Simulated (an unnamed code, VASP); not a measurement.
**AlN: VASP beside the unnamed code**

File INCAR:

```
SYSTEM = AlN
ALGO = Normal
DIPOL = 0.5 0.5 0.500
EDIFF = 1E-6
ENCUT = 520
GGA = PE
GGA_COMPAT = .FALSE.
IDIPOL = 3
ISIF = 2
ISMEAR = 0
LASPH = .TRUE.
LCHARG = .FALSE.
LDIPOL = .TRUE.
LREAL = .FALSE.
LWAVE = .FALSE.
NBANDS = 11
NELM = 120
NELMDL = -8
PREC = Accurate
SIGMA = 0.02
```

KPOINTS

```
k-points
0
G
  9 9 1
  0 0 0
```

POSCAR

```
AlN
1.0
    3.0820000000      0.0000000000      0.0000000000
   -1.5410000000      2.6690902944      0.0000000000
    0.0000000000      0.0000000000     28.0000000000
Al N
1 1
Direct
    0.3333333333      0.6666666667      0.5127500000
    0.6666666667      0.3333333333      0.4872500000
```

Input for the unnamed code:

```yaml
crystal:
  lattice:
    - [3.082, 0.0, 0.0]
    - [-1.541, 2.6690902944, 0.0]
    - [0.0, 0.0, 28.0]
  atoms:
    - { symbol: Al, position: [0.3333333333, 0.6666666667, 0.51275] }
    - { symbol: "N", position: [0.6666666667, 0.3333333333, 0.48725] }
  periodic: [true, true, false]
basis:
  ecutwfc: 420
kpoints:
  mp_grid: { grid: [9, 9, 1] }
hamiltonian:
  xc: pbe
  pseudopotentials: { kind: paw, paw: { folder: soft_1 } }
scf:
  occupations: { method: gaussian, width: 0.02 }
output:
  forces: true
  stress: true
  eigenvalues: true
```

Alike in both runs: task single point; functional PBE; k mesh 9 × 9 × 1; occupations gaussian, width 0.02 eV; no spin polarisation.

|  | VASP | unnamed code |
| --- | --- | --- |
| version | VASP 6.6.1 | unnamed code |
| potentials or method | VASP PAW PBE potentials, release 64 (Al, N), cutoff 520 eV | scalar-relativistic, plane waves, PAW |
| valence electrons in the cell | 8 | 8 |

```csv
,VASP,unnamed code,unnamed code less VASP
gap on the k mesh at the Fermi level (eV),0.80,0.80,+0.004
least direct gap on the mesh (eV),0.80,0.80,+0.004
rms of the force components (eV/Å),2.486,2.481,-0.0045
```

Atom by atom the forces differ by 0.005 eV/Å (rms over components). With one functional, cell and mesh, what is left measures potentials, basis and numerics.

How long it took:

|  | VASP | unnamed code |
| --- | --- | --- |
| wall time | not given | 6.1 s |
| run on | 1 core | 1 thread |
| processor | Intel Xeon Platinum 8375C (Ice Lake) | Arm Neoverse V2 |
| launch command | `mpirun -np 1 vasp_std > vasp.out` | `dft run input.yaml --threads 1 --pin off --max-ram 3072MiB --backend cpu --events-out ev --progress --plain --runs-dir out` |

Each run was timed once on a host shared with other jobs, which can slow it. A run may also have computed things that aren't shown. The unnamed code was a development build. These times show the scale of the cost.
